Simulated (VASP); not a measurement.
# CsPbBr3 (Pm-3m) in VASP: single point with PBEsol

Aim: the single point of CsPbBr3 with PBEsol.

Everything below comes from runs of VASP 6.6.1. Logs are shortened: lines on timing, memory, paths and dates and some standing lists are left out, and cuts for length are marked.

## Step 1: The cell of the first run

The structure is cubic, space group Pm-3m (No. 221). Conventional cell: a = 5.880 Å, b = 5.880 Å, c = 5.880 Å, α = 90.00°, β = 90.00°, γ = 90.00°. Within 5.5 Å of Cs (site symmetry m-3m) lie 12 Br at 4.16 Å and 8 Pb at 5.09 Å. Within 3.9 Å of Pb (site symmetry m-3m) lie 6 Br at 2.94 Å. Br (site symmetry 4/mmm) has 2 Pb at 2.94 Å within 3.9 Å.

## Step 2: Single point, PBEsol

INCAR reads:

```
ALGO = Normal
EDIFF = 1E-6
ENCUT = 520
GGA = PS
ISIF = 2
ISMEAR = 0
LASPH = True
LCHARG = True
LELF = True
LREAL = Auto
LVHAR = True
LWAVE = False
NBANDS = 104
NELM = 80
PREC = Accurate
SIGMA = 0.02
```

KPOINTS reads:

```
Automatic mesh
0
Gamma
  2 2 2
  0.5 0.5 0.5
```

POSCAR reads:

```
CsPbBr3
1.0
   -5.8796659405      5.8796659405      5.8796659405
    5.8796659405     -5.8796659405      5.8796659405
    5.8796659405      5.8796659405     -5.8796659405
Cs Pb Br
4 4 12
Direct
    0.0000000000      0.5000000000      0.5000000000
    0.5000000000      0.0000000000      0.5000000000
    0.5000000000      0.5000000000      0.0000000000
    0.0000000000      0.0000000000      0.0000000000
    0.5000000000      0.5000000000      0.5000000000
    0.0000000000      0.0000000000      0.5000000000
    0.0000000000      0.5000000000      0.0000000000
    0.5000000000      0.0000000000      0.0000000000
    0.7500000000      0.7500000000      0.5000000000
    0.2500000000      0.2500000000      0.5000000000
    0.2500000000      0.7500000000      0.0000000000
    0.7500000000      0.2500000000      0.0000000000
    0.7500000000      0.5000000000      0.7500000000
    0.2500000000      0.0000000000      0.7500000000
    0.2500000000      0.5000000000      0.2500000000
    0.7500000000      0.0000000000      0.2500000000
    0.5000000000      0.2500000000      0.2500000000
    0.0000000000      0.7500000000      0.2500000000
    0.0000000000      0.2500000000      0.7500000000
    0.5000000000      0.7500000000      0.7500000000
```

Potentials or basis: VASP PAW PBE potentials, release 64 (Cs_sv, Pb_d, Br).

Run with:

```console
cat potpaw_PBE.64/Cs_sv/POTCAR potpaw_PBE.64/Pb_d/POTCAR potpaw_PBE.64/Br/POTCAR > POTCAR
mpirun -np 1 vasp_std > vasp.out
```

OUTCAR:

```text
EDIFF = 1E-6
   ENCUT = 520
   GGA = PS
   ISIF = 2
   ISMEAR = 0
   LASPH = True
   LREAL = Auto
   NELM = 80
   PREC = Accurate

 ion  position               nearest neighbor table
   1  0.000  0.500  0.500-
   2  0.500  0.000  0.500-
   3  0.500  0.500  0.000-
   4  0.000  0.000  0.000-
   5  0.500  0.500  0.500-   9 2.94  10 2.94  13 2.94  15 2.94  17 2.94  20 2.94
   6  0.000  0.000  0.500-   9 2.94  10 2.94  14 2.94  16 2.94  18 2.94  19 2.94
   7  0.000  0.500  0.000-  11 2.94  12 2.94  13 2.94  15 2.94  18 2.94  19 2.94
   8  0.500  0.000  0.000-  11 2.94  12 2.94  14 2.94  16 2.94  17 2.94  20 2.94
   9  0.750  0.750  0.500-   5 2.94   6 2.94
  10  0.250  0.250  0.500-   5 2.94   6 2.94
  11  0.250  0.750  0.000-   7 2.94   8 2.94
  12  0.750  0.250  0.000-   7 2.94   8 2.94
  13  0.750  0.500  0.750-   5 2.94   7 2.94
  14  0.250  0.000  0.750-   6 2.94   8 2.94
  15  0.250  0.500  0.250-   5 2.94   7 2.94
  16  0.750  0.000  0.250-   6 2.94   8 2.94
  17  0.500  0.250  0.250-   5 2.94   8 2.94
  18  0.000  0.750  0.250-   6 2.94   7 2.94
  19  0.000  0.250  0.750-   6 2.94   7 2.94
  20  0.500  0.750  0.750-   5 2.94   8 2.94

  LATTYP: Found a body centered cubic cell.
 ALAT       =    11.7593318810

  Lattice vectors:

 A1 = (  -5.8796659405,   5.8796659405,   5.8796659405)
 A2 = (   5.8796659405,  -5.8796659405,   5.8796659405)
 A3 = (   5.8796659405,   5.8796659405,  -5.8796659405)

Analysis of symmetry for initial positions (statically):
=====================================================================
 Subroutine PRICEL returns following result:

  LATTYP: Found a simple cubic cell.
 ALAT       =     5.8796659405

  Lattice vectors:

 A1 = (   0.0000000000,   5.8796659405,   0.0000000000)
 A2 = (   5.8796659405,   0.0000000000,   0.0000000000)
 A3 = (   0.0000000000,   0.0000000000,  -5.8796659405)

   4 primitive cells build up your supercell.

 Routine SETGRP: Setting up the symmetry group for a
 body centered cubic supercell.

 Subroutine GETGRP returns: Found 48 space group operations
 (whereof 48 operations were pure point group operations)
 out of a pool of 48 trial point group operations.

The static configuration has the point symmetry O_h .

Analysis of symmetry for dynamics (positions and initial velocities):
=====================================================================
 Subroutine PRICEL returns following result:
[... 112 lines left out ...]
   PSTRESS=    0.0 pullay stress
   NELECT =     176.0000    total number of electrons
   NUPDOWN=      -1.0000    fix difference up-down
   EMIN   =  10.00;   EMAX   =-10.00  energy-range for DOS
   EFERMI =   0.00;   METHOD = LEGACY
   ISMEAR =     0;   SIGMA  =   0.02  broadening in eV -4-tet -1-fermi 0-gaus
   EFERMI_NEDOS =   21; number of points for ismear=-14 and -15
   IALGO  =     38    algorithm
   IMIX   =      4    mixing-type and parameters
     AMIX     =   0.40;   BMIX     =  1.00
     AMIX_MAG =   1.60;   BMIX_MAG =  1.00
  volume/ion in A,a.u.               =      40.65       274.34
  Fermi-wavevector in a.u.,A,eV,Ry     =   0.982969  1.857542 13.146326  0.966228
  Thomas-Fermi vector in A             =   2.114091
   LORBIT       =      0    0 simple, 1 ext, 2 COOP (PROOUT), +10 PAW based schemes
   GGA     = PS    functional components
   LHFCALC =     F    Hartree Fock is set to
   AEXX    =    0.0000 exact exchange contribution
   IVDW    =     0    specifies the selected vdW correction
   LEPSILON=     F    determine dielectric tensor
   LRPA    =     F    only Hartree local field effects (RPA)
 non-spin polarized calculation
 Gauss-broadening in eV      SIGMA  =   0.02
  energy-cutoff  :      520.00
  volume of cell :      813.05
 maximum number of plane-waves:     21916
 NGX is ok and might be reduce to    80
   NGX = 37   NGY = 37   NGZ = 37

 number of electron     176.0000049 magnetization

 Free energy of the ion-electron system (eV)
  ---------------------------------------------------
  ext. energy  EPLUGINS =         0.00000000
  ---------------------------------------------------
  free energy    TOTEN  =       -67.10910859 eV

  energy without entropy =      -67.10910859  energy(sigma->0) =      -67.10910859

 E-fermi :   0.7111     XC(G=0):  -7.7958

 val. band max:        0.5856090414   @ k =  -0.2500   0.2500   0.2500
 cond. band min:       2.8786175160   @ k =  -0.2500   0.2500   0.2500
 fundamental gap:      2.2930084746
 Fermi energy:         0.7110823056

 k-point     1 :       0.2500    0.2500    0.2500
  band No.  band energies     occupation
      1     -20.2784      2.00000
      2     -20.2784      2.00000
      3     -20.2784      2.00000
      4     -20.2784      2.00000
      5     -15.6185      2.00000
      6     -15.6185      2.00000
[... 92 lines left out ...]
     99       4.7514      0.00000
    100       4.7514      0.00000

 k-point     2 :      -0.2500    0.2500    0.2500
  band No.  band energies     occupation
      1     -20.2794      2.00000
      2     -20.2784      2.00000
      3     -20.2784      2.00000
      4     -20.2776      2.00000
      5     -15.6680      2.00000
      6     -15.6483      2.00000
[... 92 lines left out ...]
     99       5.6499      0.00000
    100       5.9792      0.00000
 [bands above 100 left out]

------------------------ aborting loop because EDIFF is reached ----------------------------------------

  FORCE on cell =-STRESS in cart. coord.  units (eV):
  Direction    XX          YY          ZZ          XY          YZ          ZX
  --------------------------------------------------------------------------------------
  -------------------------------------------------------------------------------------
  Total        0.0663463      0.0663463      0.0663463     -0.0000000      0.0000000     -0.0000000
  in kB        0.1307402      0.1307402      0.1307402     -0.0000000      0.0000000     -0.0000000
  external PRESSURE =       0.1307402 kB  Pullay stress =       0.0000000 kB

 VOLUME and BASIS-vectors are now :
 -----------------------------------------------------------------------------
  energy-cutoff  :      520.00
  volume of cell :      813.05
      direct lattice vectors                 reciprocal lattice vectors
    -5.879665940  5.879665940  5.879665940     0.000000000  0.085038845  0.085038845
     5.879665940 -5.879665940  5.879665940     0.085038845  0.000000000  0.085038845
     5.879665940  5.879665940 -5.879665940     0.085038845  0.085038845  0.000000000

 POSITION                                       TOTAL-FORCE (eV/Angst)
 -----------------------------------------------------------------------------------
      5.87967      0.00000      0.00000         0.000000     -0.000000     -0.000000
      0.00000      5.87967      0.00000        -0.000000      0.000000      0.000000
      0.00000      0.00000      5.87967        -0.000000      0.000000     -0.000000
      0.00000      0.00000      0.00000        -0.000000      0.000000     -0.000000
      2.93983      2.93983      2.93983         0.000000      0.000000     -0.000000
      2.93983      2.93983     -2.93983         0.000000     -0.000000      0.000000
[... 12 lines left out ...]
      5.87967      2.93983     -2.93983         0.000000      0.000000     -0.000000
      5.87967      2.93983      2.93983        -0.000000     -0.000000      0.000000
 -----------------------------------------------------------------------------------
    total drift:                                0.000000      0.000000     -0.000000

  FREE ENERGIE OF THE ION-ELECTRON SYSTEM (eV)
  ---------------------------------------------------
  free  energy   TOTEN  =       -67.1091085869 eV

  energy  without entropy=      -67.1091085869  energy(sigma->0) =      -67.10910859
```

OSZICAR:

```text
N       E                     dE             d eps       ncg     rms          rms(c)
DAV:   1     0.168407581057E+04    0.16841E+04   -0.73818E+04   416   0.150E+03
DAV:   2     0.199740128324E+03   -0.14843E+04   -0.14278E+04   496   0.347E+02
DAV:   3    -0.593766848563E+02   -0.25912E+03   -0.25635E+03   576   0.169E+02
DAV:   4    -0.688147033010E+02   -0.94380E+01   -0.94002E+01   488   0.399E+01
DAV:   5    -0.692072209690E+02   -0.39252E+00   -0.39226E+00   560   0.760E+00    0.877E+00
DAV:   6    -0.672472496539E+02    0.19600E+01   -0.34724E+00   592   0.969E+00    0.510E+00
DAV:   7    -0.670862962933E+02    0.16095E+00   -0.20935E+00   600   0.447E+00    0.176E+00
DAV:   8    -0.671057774579E+02   -0.19481E-01   -0.28891E-01   560   0.233E+00    0.500E-01
DAV:   9    -0.671073257301E+02   -0.15483E-02   -0.38207E-02   584   0.816E-01    0.181E-01
DAV:  10    -0.671085044965E+02   -0.11788E-02   -0.37874E-03   512   0.195E-01    0.903E-02
DAV:  11    -0.671090914407E+02   -0.58694E-03   -0.11407E-03   504   0.149E-01    0.344E-02
DAV:  12    -0.671091088888E+02   -0.17448E-04   -0.10607E-04   544   0.309E-02    0.221E-02
DAV:  13    -0.671091072288E+02    0.16600E-05   -0.22842E-05   576   0.175E-02    0.516E-03
DAV:  14    -0.671091085445E+02   -0.13157E-05   -0.52926E-06   400   0.908E-03    0.455E-03
DAV:  15    -0.671091085869E+02   -0.42384E-07   -0.41241E-07   280   0.307E-03
   1 F= -.67109109E+02 E0= -.67109109E+02  d E =-.682629E-19
```

It took 6.3 min on 1 thread of Intel Xeon Platinum 8259CL at 2.50GHz (Skylake/Cascade Lake), shared host; peak memory 1 GiB.

What came out:

* Free energy: -67.1091 eV
* Pressure: 0.0 GPa
* Band gap on the k mesh: 2.29 eV

Caveat: the PAW data sets were made with another functional, which shifts forces and pressure a little; spin-orbit coupling is left out, which moves the levels of the heavy elements; a shifted mesh leaves out Γ, where band edges can lie. A k mesh can miss the band edges.
